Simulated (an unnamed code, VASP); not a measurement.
## TiB2 in VASP and in the unnamed code

File INCAR:

```
SYSTEM = TiB2
PREC     = Accurate       ! precision mode
ENCUT    = 520            ! plane-wave cutoff, eV
EDIFF    = 1E-6           ! SCF threshold, eV
ISMEAR   = -1             ! smearing method
SIGMA    = 0.08           ! smearing width, eV
LREAL    = .False.        ! projectors in reciprocal space
LASPH    = .True.         ! aspherical terms in the spheres
NELM     = 100            ! most SCF steps
ALGO     = Normal         ! electronic algorithm
ISIF     = 2              ! what is computed and relaxed
LWAVE    = .False.        ! write WAVECAR
LCHARG   = .False.        ! write CHGCAR
GGA      = PS             ! functional
NBANDS   = 16             ! bands
```

File KPOINTS:

```
Automatic mesh
0
Gamma
  15 15 13
  0 0 0
```

POSCAR

```
TiB2
1.0
    3.0291982016     -0.0454379730     -0.0454379730
   -1.5539495397      2.6460815822     -0.0166314524
   -0.0484260000     -0.0484260000      3.2284000000
Ti B
1 2
Direct
    0.0000000000      0.0000000000      0.0000000000
    0.3333333333      0.6666666667      0.5000000000
    0.6666666667      0.3333333333      0.5000000000
```

Input for the unnamed code:

```yaml
crystal:
  lattice:
    - [3.0291982016, -0.045437973, -0.045437973]
    - [-1.5539495397, 2.6460815822, -0.0166314524]
    - [-0.048426, -0.048426, 3.2284]
  atoms:
    - { symbol: Ti, position: [0.0, 0.0, 0.0] }
    - { symbol: B, position: [0.3333333333, 0.6666666667, 0.5] }
    - { symbol: B, position: [0.6666666667, 0.3333333333, 0.5] }
kpoints:
  mp_grid: { grid: [15, 15, 13] }
  band_path:
    path:
      - [0.0, 0.0, 0.0]
      - [0.0, 0.0, 0.5]
      - [-0.5, 0.5, 0.0]
      - [0.0, 0.0, 0.0]
      - [0.0, -0.5, 0.0]
      - [-0.5, 0.0, 0.5]
      - [0.0, 0.0, 0.0]
      - [-0.5, 0.0, 0.0]
      - [0.0, -0.5, 0.5]
    npoints: 5
scf:
  occupations: { method: fermi_dirac, width: 0.08 }
hamiltonian:
  xc: pbesol
  pseudopotentials: { kind: all_electron, lapw: { basis_error: 0.001 } }
output:
  forces: true
  stress: true
  eigenvalues: true
```

Change from the starting cell: equal xy, yz and zx shear strains of -3 %.

Alike in both runs: task single point; functional PBEsol; k mesh 15 × 15 × 13; occupations fermi-dirac, width 0.08 eV; no spin polarisation.

```csv
,VASP,unnamed code
version,VASP 6.6.1,unnamed code
potentials or method,"VASP PAW PBE potentials, release 64 (Ti_sv, B), cutoff 520 eV","all-electron LAPW, scalar-relativistic"
```

|  | VASP | unnamed code | unnamed code less VASP |
| --- | --- | --- | --- |
| pressure (GPa) | -3.9 | -4.3 | -0.41 |
| traceless stress, the component that is largest in VASP (GPa) | 9.17 | 9.16 | -0.004 |
| rms of the force components (eV/Å) | 0.050 | 0.048 | -0.0016 |

VASP's potentials were made for PBE, not for PBEsol. Atom by atom the forces differ by 0.002 eV/Å (rms over components). The unnamed code ran all-electron here, and VASP with PAW potentials.

Cost of the runs:

|  | VASP | unnamed code |
| --- | --- | --- |
| wall time | not given | 140 s |
| run on | 1 core | 1 thread |
| processor | Intel Xeon Platinum 8488C (Sapphire Rapids) | Intel Xeon Platinum 8488C (Sapphire Rapids) |
| launch command | `mpirun -np 1 vasp_std > vasp.out` | `dft run input.yaml --threads 1 --pin off --max-ram 6144MiB --backend cpu --events-out ev --progress --plain --runs-dir out` |

Each time is that of a single run on a host shared with other jobs, which can slow it. A time includes anything else that the run computed. The unnamed code was a development build. These times show the scale of the cost.
